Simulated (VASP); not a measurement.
Input of a VASP 6.6.1 run:

Contents of INCAR:

```
  PREC = Accurate
  ENCUT = 520
  EDIFF = 1E-6
  ISMEAR = 0
  SIGMA = 0.1
  LREAL = F
  LASPH = T
  NELM = 60
  ALGO = Fast
  ISIF = 2
  LWAVE = F
  LCHARG = F
  GGA = PE
  NBANDS = 28
```

The input KPOINTS:

```
Automatic mesh
0
Gamma
  12 12 18
```

Contents of POSCAR:

```
NbW2
1.0
    4.7783543888      0.0000000000      0.0000000000
   -2.3891771944      4.1381762890      0.0000000000
    0.0000000000      0.0000000000      2.6080833135
Nb W
1 2
Direct
    0.0000000000      0.0000000000      0.0000000000
    0.3333333333      0.6666666667      0.5000000000
    0.6666666667      0.3333333333      0.5000000000
```

Potentials or basis: VASP PAW PBE potentials, release 64 (Nb_sv, W_sv).

Launch:

```console
$ cat potpaw_PBE.64/Nb_sv/POTCAR potpaw_PBE.64/W_sv/POTCAR > POTCAR
$ mpirun -np 1 vasp_std > vasp.out
```

Question: Predict the pressure.

Answer: 0.2 GPa.

Question: Estimate the band gap on the k mesh.

Answer: Zero (an odd number of electrons rules out a gap without spin polarisation).

Stress tensor (GPa, compression positive):
```
0.03 0.00 0.00
0.00 0.03 0.00
0.00 0.00 0.43
```

Caveat: spin-orbit coupling is left out, which moves the levels of the heavy elements.

Cost: the PBE single point behind this (3 atoms in its input) needed 5.4 min on one MPI rank of AMD EPYC 9R45 (Zen 5). The host was shared with other jobs.
